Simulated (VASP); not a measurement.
Runs of VASP 6.6.1 on HgTe. The structure is that of space group F-43m (No. 216), or close to it. The cells are those of the table. 

| task | level | cell | k mesh | cutoff (eV) | gap on the mesh (eV) | pressure (GPa) |
| --- | --- | --- | --- | --- | --- | --- |
| single point | r2SCAN+rVV10 | a = 4.617 Å, angles 60.0°, 2 atoms | 8 × 8 × 8 | 550 | none | (a) |
| single point | r2SCAN+rVV10 | a = 4.617 Å, angles 60.0°, 2 atoms | 6 × 6 × 6 | 550 | none | 0.3 |
| single point | PBEsol | a = 4.606 Å, angles 60.0°, 2 atoms | 6 × 6 × 6 | 500 | none | 0.1 |
| relaxation of cell and atoms | PBEsol | relaxed from a = 4.394 Å, angles 60.0°, 2 atoms | 6 × 6 × 6 | 500 | none | 0.0 |

Alike in all rows: potentials or basis VASP PAW PBE potentials, release 64 (Hg, Te); no spin polarisation; smearing fermi-dirac 0.03 eV.

Problem. Fill in the values left out.

Solution. (a) 0.2.

Caveats: semilocal functionals underestimate gaps, and a narrow one can read as zero; the PAW data sets were made with another functional, which shifts forces and pressure a little; spin-orbit coupling is left out, which moves the levels of the heavy elements.

A k mesh can miss the band edges, and the runs leave out spin-orbit coupling on Hg, Te.

A gap of «none» marks levels without a gap at the run's occupations.

Time and hardware: 4 timed runs behind this (inputs of 2 atoms) took 14 s to 3.5 min of wall time each, on one MPI rank of Intel Xeon (Emerald Rapids) or Intel Xeon 8481C. Among them: PBEsol single point, 14 s; PBEsol cell relaxation, 29 s. Launch command: `mpirun -np 1 vasp_std > vasp.out`. This isn't a like-for-like benchmark. The hosts were shared with other jobs.
